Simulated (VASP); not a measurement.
# TeMo18S35 (a cell with a defect) in VASP: single point with PBE

Aim: the single point of TeMo18S35 (a cell with a defect) with PBE.

Program: VASP 6.6.1. These are calculated values, not measurements. Logs are shortened: lines on timing, memory, paths and dates and some standing lists are left out, and cuts for length are marked.

**1. The cell of the first run**

The cell holds a defect, 54 atoms: a = 9.507 Å, b = 9.507 Å, c = 12.324 Å, α = 90.00°, β = 90.00°, γ = 120.00°.

**2. Single point, PBE**

File INCAR:

```
SYSTEM = TeMo18S35
PREC = Accurate
ENCUT = 520
EDIFF = 1E-6
ISMEAR = -1
SIGMA = 0.01
LREAL = Auto
LASPH = .TRUE.
NELM = 100
ALGO = Normal
ISIF = 2
LWAVE = .FALSE.
LCHARG = .TRUE.
GGA = PE
LELF = .TRUE.
LVHAR = .TRUE.
NBANDS = 267
LUSENCCL = .FALSE.
```

File KPOINTS:

```
Automatic mesh
0
G
  3 3 2
  0 0 0
```

File POSCAR:

```
TeMo18S35
1.0
    9.5070000000      0.0000000000      0.0000000000
   -4.7535000000      8.2333035138      0.0000000000
    0.0000000000      0.0000000000     12.3240000000
Mo Te S
18 1 35
Direct
    0.1111111111      0.2222222222      0.2483539898
    0.1108594848      0.5558063393      0.2478834948
    0.1108594848      0.8883864788      0.2478834948
    0.4449468545      0.2224738485      0.2478834948
    0.4449468545      0.5558063393      0.2478834948
    0.4444444444      0.8888888889      0.2482415014
    0.7775269940      0.2224738485      0.2478834948
    0.7777777778      0.5555555556      0.2483199581
    0.7775269940      0.8883864788      0.2478834948
    0.2246130538      0.1087202796      0.7527245605
    0.2246130538      0.4492261075      0.7527245605
    0.2221982893      0.7777658113      0.7541811475
    0.5555675220      0.1111350441      0.7541811475
    0.5559533767      0.4446433550      0.7529874299
    0.5555675220      0.7777658113      0.7541811475
    0.8841072258      0.1087202796      0.7527245605
    0.8886899783      0.4446433550      0.7529874299
    0.8886899783      0.7773799566      0.7529874299
    0.1111111111      0.2222222222      0.5951914172
    0.1111487192      0.5581813955      0.6263932680
    0.1111487192      0.8863006570      0.6263932680
    0.4470326763      0.2221846141      0.6263932680
    0.4470326763      0.5581813955      0.6263932680
    0.4444444444      0.8888888889      0.6274095962
    0.7751519378      0.2221846141      0.6263932680
    0.7777777778      0.5555555556      0.6261941843
    0.7751519378      0.8863006570      0.6263932680
    0.2221340711      0.1111992622      0.1214405624
    0.2221340711      0.4442681423      0.1214405624
    0.2223485818      0.7778409576      0.1212917198
    0.5554923758      0.1109847515      0.1212917198
    0.5558675083      0.4446004208      0.1213425301
    0.5554923758      0.7778409576      0.1212917198
    0.8890651911      0.1111992622      0.1214405624
    0.8887329125      0.4446004208      0.1213425301
    0.8887329125      0.7774658251      0.1213425301
    0.1111111111      0.2222222222      0.8747690368
    0.1103261123      0.5552878837      0.8802550582
    0.1103261123      0.8883715620      0.8802550582
    0.4449617714      0.2230072210      0.8802550582
    0.4449617714      0.5552878837      0.8802550582
    0.4444444444      0.8888888889      0.8808470666
    0.7780454496      0.2230072210      0.8802550582
    0.7777777778      0.5555555556      0.8797047257
    0.7780454496      0.8883715620      0.8802550582
    0.2230365819      0.1102967514      0.3740241559
    0.2230365819      0.4460731638      0.3740241559
    0.2221026192      0.7777179763      0.3749189018
    0.5556153571      0.1112307142      0.3749189018
    0.5557456778      0.4445395056      0.3750148581
    0.5556153571      0.7777179763      0.3749189018
    0.8872601695      0.1102967514      0.3740241559
    0.8887938277      0.4445395056      0.3750148581
    0.8887938277      0.7775876555      0.3750148581
```

Potentials or basis: VASP PAW PBE potentials, release 64 (Mo_sv, Te, S).

The run is started by

```bash
$ cat potpaw_PBE.64/Mo_sv/POTCAR potpaw_PBE.64/Te/POTCAR potpaw_PBE.64/S/POTCAR > POTCAR
$ mpirun -np 1 vasp_std > vasp.out
```

OUTCAR:

```text
SYSTEM = TeMo18S35
   PREC = Accurate
   ENCUT = 520
   EDIFF = 1E-6
   ISMEAR = -1
   LREAL = Auto
   LASPH = .TRUE.
   NELM = 100
   ISIF = 2
   GGA = PE

 ion  position               nearest neighbor table
   1  0.111  0.222  0.248-  28 2.41  34 2.41  29 2.41  46 2.41  52 2.41  47 2.41   4 3.17   7 3.17
                             2 3.17   5 3.17   3 3.17   9 3.17
   2  0.111  0.556  0.248-  47 2.40  30 2.40  35 2.40  48 2.41  29 2.41  53 2.41   3 3.16   8 3.17
                             7 3.17   6 3.17   1 3.17   5 3.18
   3  0.111  0.888  0.248-  46 2.40  30 2.40  36 2.40  48 2.41  28 2.41  54 2.41   2 3.16   8 3.17
                             9 3.17   6 3.17   1 3.17   4 3.18
   4  0.445  0.222  0.248-  46 2.40  31 2.40  32 2.40  49 2.41  28 2.41  50 2.41   7 3.16   8 3.17
                             5 3.17   6 3.17   1 3.17   3 3.18
   5  0.445  0.556  0.248-  47 2.40  33 2.40  32 2.40  51 2.41  29 2.41  50 2.41   9 3.16   8 3.17
                             4 3.17   6 3.17   1 3.17   2 3.18
   6  0.444  0.889  0.248-  48 2.41  51 2.41  49 2.41  30 2.41  31 2.41  33 2.41   3 3.17   4 3.17
                             2 3.17   7 3.17   9 3.17   5 3.17
   7  0.778  0.222  0.248-  52 2.40  31 2.40  35 2.40  49 2.41  34 2.41  53 2.41   4 3.16   8 3.17
                             2 3.17   6 3.17   1 3.17   9 3.18
   8  0.778  0.556  0.248-  53 2.40  54 2.40  50 2.40  35 2.41  32 2.41  36 2.41   9 3.17   3 3.17
                             5 3.17   2 3.17   4 3.17   7 3.17
   9  0.778  0.888  0.248-  52 2.40  33 2.40  36 2.40  51 2.41  34 2.41  54 2.41   5 3.16   8 3.17
[... 54 lines left out ...]
  53  0.889  0.445  0.375-   8 2.40   2 2.41   7 2.41
  54  0.889  0.778  0.375-   8 2.40   9 2.41   3 2.41

  LATTYP: Found a hexagonal cell.
 ALAT       =     9.5070000000
 C/A-ratio  =     1.2963079836

  Lattice vectors:

 A1 = (   9.5070000000,   0.0000000000,   0.0000000000)
 A2 = (  -4.7535000000,   8.2333035138,   0.0000000000)
 A3 = (   0.0000000000,   0.0000000000,  12.3240000000)

Analysis of symmetry for initial positions (statically):
=====================================================================
 Subroutine PRICEL returns:
 Original cell was already a primitive cell.

 Routine SETGRP: Setting up the symmetry group for a
 hexagonal supercell.

 Subroutine GETGRP returns: Found  6 space group operations
 (whereof  2 operations were pure point group operations)
 out of a pool of 24 trial point group operations.

The static configuration has the point symmetry C_1h.
 The point group associated with its full space group is C_3v.

Analysis of symmetry for dynamics (positions and initial velocities):
=====================================================================
 Subroutine PRICEL returns:
 Original cell was already a primitive cell.

[... 204 lines left out ...]
   NELECT =     468.0000    total number of electrons
   NUPDOWN=      -1.0000    fix difference up-down
   EMIN   =  10.00;   EMAX   =-10.00  energy-range for DOS
   EFERMI =   0.00;   METHOD = LEGACY
   ISMEAR =    -1;   SIGMA  =   0.01  broadening in eV -4-tet -1-fermi 0-gaus
   EFERMI_NEDOS =   21; number of points for ismear=-14 and -15
   IALGO  =     38    algorithm
   IMIX   =      4    mixing-type and parameters
     AMIX     =   0.40;   BMIX     =  1.00
     AMIX_MAG =   1.60;   BMIX_MAG =  1.00
  volume/ion in A,a.u.               =      17.86       120.55
  Fermi-wavevector in a.u.,A,eV,Ry     =   1.286373  2.430893 22.514325  1.654756
  Thomas-Fermi vector in A             =   2.418452
   LORBIT       =      0    0 simple, 1 ext, 2 COOP (PROOUT), +10 PAW based schemes
   GGA     = PE    functional components
   LHFCALC =     F    Hartree Fock is set to
   AEXX    =    0.0000 exact exchange contribution
   IVDW    =     0    specifies the selected vdW correction
   LEPSILON=     F    determine dielectric tensor
   LRPA    =     F    only Hartree local field effects (RPA)
 non-spin polarized calculation
  energy-cutoff  :      520.00
  volume of cell :      964.65
 maximum number of plane-waves:     26110
 NGX is ok and might be reduce to    72

 number of electron     468.0000001 magnetization

 Free energy of the ion-electron system (eV)
  ---------------------------------------------------
  ext. energy  EPLUGINS =         0.00000000
  ---------------------------------------------------
  free energy    TOTEN  =      -390.30809636 eV

  energy without entropy =     -390.30809636  energy(sigma->0) =     -390.30809636

 E-fermi :   8.0146     XC(G=0): -10.8631

 val. band max:        7.6736362278   @ k =   0.0000   0.0000   0.0000
 cond. band min:       8.5727067550   @ k =   0.3333   0.0000   0.0000
 fundamental gap:      0.8990705272
 Fermi energy:         8.0145539147

 k-point     1 :       0.0000    0.0000    0.0000
  band No.  band energies     occupation
      1     -53.9005      2.00000
      2     -53.8748      2.00000
      3     -53.8701      2.00000
      4     -53.8701      2.00000
      5     -53.8697      2.00000
      6     -53.8697      2.00000
[... 1483 lines left out ...]
    245       9.2152      0.00000
    246       9.2153      0.00000
 [bands above 246 left out]

------------------------ aborting loop because EDIFF is reached ----------------------------------------

  FORCE on cell =-STRESS in cart. coord.  units (eV):
  Direction    XX          YY          ZZ          XY          YZ          ZX
  --------------------------------------------------------------------------------------
  -------------------------------------------------------------------------------------
  Total       16.5409030     16.5409030     19.4719452      0.0000000      0.0000000      0.0000000
  in kB       27.4726458     27.4726458     32.3407891      0.0000000      0.0000000      0.0000000
  external PRESSURE =      29.0953603 kB  Pullay stress =       0.0000000 kB

 VOLUME and BASIS-vectors are now :
 -----------------------------------------------------------------------------
  energy-cutoff  :      520.00
  volume of cell :      964.65
      direct lattice vectors                 reciprocal lattice vectors
     9.507000000  0.000000000  0.000000000     0.105185653  0.060728965 -0.000000000
    -4.753500000  8.233303514  0.000000000     0.000000000  0.121457930  0.000000000
     0.000000000  0.000000000 12.324000000     0.000000000 -0.000000000  0.081142486

 POSITION                                       TOTAL-FORCE (eV/Angst)
 -----------------------------------------------------------------------------------
      0.00000      1.82962      3.06071        -0.000000     -0.000000     -0.007665
     -1.58808      4.57612      3.05492         0.000531      0.000250     -0.002637
     -3.16900      7.31436      3.05492         0.000482      0.000335     -0.002637
      3.17258      1.83169      3.05492        -0.000049     -0.000585     -0.002637
      1.58808      4.57612      3.05492        -0.000531      0.000250     -0.002637
     -0.00000      7.31849      3.05933        -0.000000     -0.000000      0.000322
[... 46 lines left out ...]
      6.33664      3.66003      4.62168         0.000196     -0.000113     -0.012640
      4.75350      6.40212      4.62168        -0.000000      0.000226     -0.012640
 -----------------------------------------------------------------------------------
    total drift:                                0.000003     -0.000008      0.009215

  FREE ENERGIE OF THE ION-ELECTRON SYSTEM (eV)
  ---------------------------------------------------
  free  energy   TOTEN  =      -390.3080963608 eV

  energy  without entropy=     -390.3080963608  energy(sigma->0) =     -390.30809636
```

It took 7.2 min on 1 × NVIDIA H100 80GB with 1 thread of AMD EPYC 7R13 (Zen 3), shared host; peak memory 2.4 GiB.

What came out:

* Free energy: -390.3081 eV
* Pressure: 2.9 GPa
* Largest force: 0.018 eV/Å
* Band gap on the k mesh: 0.90 eV

Forces in eV/Å, atoms in the order of the input:
```
Mo   0.000  0.000 -0.008
Mo   0.001  0.000 -0.003
Mo   0.000  0.000 -0.003
Mo   0.000 -0.001 -0.003
Mo  -0.001  0.000 -0.003
Mo   0.000  0.000  0.000
Mo   0.000 -0.001 -0.003
Mo   0.000  0.000 -0.003
Mo   0.000  0.000 -0.003
Mo  -0.003  0.002 -0.006
Mo   0.000 -0.004 -0.006
Mo   0.000  0.000  0.003
Mo   0.000  0.000  0.003
Mo  -0.001 -0.001  0.001
Mo   0.000  0.000  0.003
Mo   0.003  0.002 -0.006
Mo   0.001 -0.001  0.001
Mo   0.000  0.001  0.001
Te   0.000  0.000  0.009
S   -0.001  0.004  0.011
S    0.003 -0.002  0.011
S    0.004 -0.001  0.011
S    0.001  0.004  0.011
S    0.000  0.000  0.014
S   -0.004 -0.001  0.011
S    0.000  0.000  0.014
S   -0.003 -0.002  0.011
S    0.000  0.000  0.015
S    0.000  0.000  0.015
S   -0.001 -0.001  0.015
S    0.000  0.001  0.015
S   -0.001  0.000  0.015
S    0.001 -0.001  0.015
S    0.000  0.000  0.015
S    0.001  0.000  0.015
S    0.000  0.001  0.015
S    0.000  0.000 -0.005
S   -0.001  0.003 -0.010
S    0.003 -0.002 -0.010
S    0.003 -0.001 -0.010
S    0.001  0.003 -0.010
S    0.000  0.000 -0.018
S   -0.003 -0.001 -0.010
S    0.000  0.000 -0.012
S   -0.003 -0.002 -0.010
S    0.001  0.000 -0.012
S    0.000  0.001 -0.012
S    0.002  0.001 -0.013
S    0.000 -0.002 -0.013
S    0.000  0.000 -0.013
S   -0.002  0.001 -0.013
S   -0.001  0.000 -0.012
S    0.000  0.000 -0.013
S    0.000  0.000 -0.013
```

Stress tensor (GPa, compression positive):
```
2.75 0.00 0.00
0.00 2.75 0.00
0.00 0.00 3.23
```

Caveat: spin-orbit coupling is left out, which moves the levels of the heavy elements.
